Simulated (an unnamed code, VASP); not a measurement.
Mg3Cd2Te5: VASP beside the unnamed code

```
Mg Cd Te
1.0
     0.00093   -4.65470   -0.00002
     4.65617   -0.00095   -0.00002
    -2.32779    2.32679   16.23660
Mg Cd Te
3 2 5
Direct
  0.70095 0.70157 0.40158
  0.29934 0.29878 0.59844
  0.49841 0.50013 0.00006
  0.89957 0.90058 0.79910
  0.10181 0.09911 0.20092
  0.34809 0.84778 0.69633
  0.94962 0.45172 0.90202
  0.54996 0.04905 0.09802
  0.15208 0.65066 0.30354
  0.75017 0.25062 0.50000
```

Change from the starting cell: cell x1, atoms moved at random (sigma 0.05 Å) and cell strained at random (1.5 %), then relaxed without symmetry.

Alike in both runs: functional PBE; k mesh 4 × 4 × 4; occupations gaussian, width 0.1 eV; no spin polarisation.

The unnamed code relaxed the structure, and its values are those at the end. VASP's run is a single point on that final structure, the one shown.

```csv
,VASP,unnamed code
version,VASP 6.6.1,unnamed code
potentials or method,"VASP PAW PBE potentials, release 64 (Mg, Cd, Te)","scalar-relativistic, plane waves, PAW"
plane-wave cutoff (eV),520,420
valence electrons in the cell,60,150
```

The unnamed code gave:

| Property | Result |
| --- | --- |
| gap on the k mesh at the Fermi level (eV) | 1.53 |
| least direct gap on the mesh (eV) | 1.53 |
| pressure (GPa) | 0.0 |
| rms of the force components (eV/Å) | 0.006 |

Problem. Estimate VASP's values.

Solution. gap on the k mesh at the Fermi level (eV): 1.52; least direct gap on the mesh (eV): 1.52; pressure (GPa): 0.0; rms of the force components (eV/Å): 0.011.

With one functional, cell and mesh, what is left measures potentials, basis and numerics. VASP's potentials hold 60 valence electrons a cell and the unnamed code's 150, so a difference there can come from the potentials and not from the codes.

Spin-orbit coupling is off throughout.

How long it took:

|  | VASP | unnamed code |
| --- | --- | --- |
| wall time | not given | 57 s |
| run on | 1 core | 4 threads |
| processor | Intel Xeon 8259CL | Intel Xeon 6975P-C (Granite Rapids) |
| launch command | `mpirun -np 1 vasp_std > vasp.out` | `dft run input.yaml --threads 4 --pin off --max-ram 8192MiB --backend cpu --events-out ev --progress --plain --runs-dir out` |

Each time is that of a single run on a shared host, so it is rough. The unnamed code's time covers its whole relaxation, of 4 steps. The unnamed code was a development build.
